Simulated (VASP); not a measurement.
Ge4P: relaxation of cell and atoms with PBE

Crystal: Ge4P.

```xyz
5
Lattice="3.5120 0.0000 0.0000 0.0000 3.5120 0.0000 0.0000 0.0000 7.8196" Properties=species:S:1:pos:R:3 pbc="T T T"
Ge    1.7560    1.7560    2.0855
Ge    1.7560    1.7560    5.7341
Ge    0.0000    0.0000    1.1737
Ge    0.0000    0.0000    6.6459
P     0.0000    0.0000    3.9098
```

The cell was generated, and may not be a known phase.

```yaml
Program: VASP 6.6.1
Task: relaxation of cell and atoms
Functional: PBE
Potentials_or_basis: VASP PAW PBE potentials, release 64 (Ge_d, P)
Cutoff: 600 eV
k_mesh: 6 × 6 × 2
Occupations: gaussian, width 0.1 eV
Spin: no spin polarisation
Dipole_correction: no
Further_INCAR_settings: ALGO = Normal; EDIFF = 1e-07; IBRION = 2; EDIFFG = -0.04; NSW = 90; ISIF = 3
```

```json
{"Relaxed volume": "21.01 Å³/atom", "Relaxed cell": "a = 3.594 Å, b = 3.594 Å, c = 8.134 Å, α = 90.00°, β = 90.00°, γ = 90.00°", "Space group after relaxing (to 0.1 Å)": "P4/mmm (No. 123)", "Energy gained by relaxing": "125.4 meV/atom", "Ionic steps": "13", "Pressure after relaxing": "-0.1 GPa", "Largest force after relaxing": "0.039 eV/Å", "Band gap on the k mesh": "zero (an odd number of electrons rules out a gap without spin polarisation)"}
```

Forces in eV/Å, atoms in the order of the input:
```
Ge   0.000  0.000 -0.008
Ge   0.000  0.000  0.008
Ge   0.000  0.000 -0.039
Ge   0.000  0.000  0.039
P    0.000  0.000  0.000
```

Stress tensor (GPa, compression positive):
```
-0.19  0.00  0.00
 0.00 -0.19  0.00
 0.00  0.00  0.02
```

The path:
| step | energy change (eV) | largest force (eV/Å) | pressure (GPa) | volume (Å³) |
| --- | --- | --- | --- | --- |
| 1 | 0.0000 | 1.4520 | 3.98 | 96.45 |
| 2 | -0.2555 | 0.8992 | -0.85 | 103.22 |
| 3 | -0.2560 | 0.9020 | -0.63 | 102.82 |
| 4 | -0.3527 | 0.7815 | -0.84 | 102.90 |
| 5 | -0.4961 | 0.4172 | -0.75 | 103.12 |
| 6 | -0.5103 | 0.3587 | -0.54 | 103.17 |
| 7 | -0.5197 | 0.3045 | 0.35 | 103.25 |
| 8 | -0.6080 | 0.2543 | -0.11 | 104.48 |
| 9 | -0.6142 | 0.0685 | -0.25 | 105.45 |
| 10 | -0.6210 | 0.1478 | -0.23 | 105.03 |
| 11 | -0.6216 | 0.1958 | 0.31 | 104.59 |
| 12 | -0.6257 | 0.0653 | 0.06 | 104.79 |
| 13 | -0.6269 | 0.0390 | -0.12 | 105.04 |

Final structure:
```
Ge P
1.0
     3.59352    0.00000    0.00000
     0.00000    3.59352    0.00000
     0.00000    0.00000    8.13390
Ge P
4 1
Direct
  0.50000 0.50000 0.33357
  0.50000 0.50000 0.66643
  0.00000 0.00000 0.17492
  0.00000 0.00000 0.82508
  0.00000 0.00000 0.50000
```

Levels at points of the mesh, in eV from the Fermi level:
```csv
k point,band 28,band 29,band 30,band 31,band 32,band 33
"(0.00, 0.00, 0.00)",-2.13,-1.33,0.20,0.20,1.87,1.87
"(0.50, 0.00, 0.00)",-1.07,-0.40,0.61,0.78,1.20,1.94
"(0.50, 0.50, 0.00)",-3.54,-3.54,-1.54,-1.54,-1.32,-0.82
"(0.00, 0.00, 0.50)",-1.46,-0.14,-0.14,1.16,1.70,2.58
"(0.50, 0.00, 0.50)",-1.06,-0.36,1.21,1.27,1.35,2.19
"(0.50, 0.50, 0.50)",-3.91,-3.91,-3.15,-1.07,-0.64,-0.64
```

Wall time 12 min on 1 thread of Intel Xeon 8481C (shared host), peak memory 0.26 GiB.

Caveat: the k points lie up to 0.39 Å⁻¹ apart in the final cell, too coarse for converged energies and pressures of a metal; an odd number of electrons without spin polarisation forces a metal; a magnetic or distorted state may lie lower.
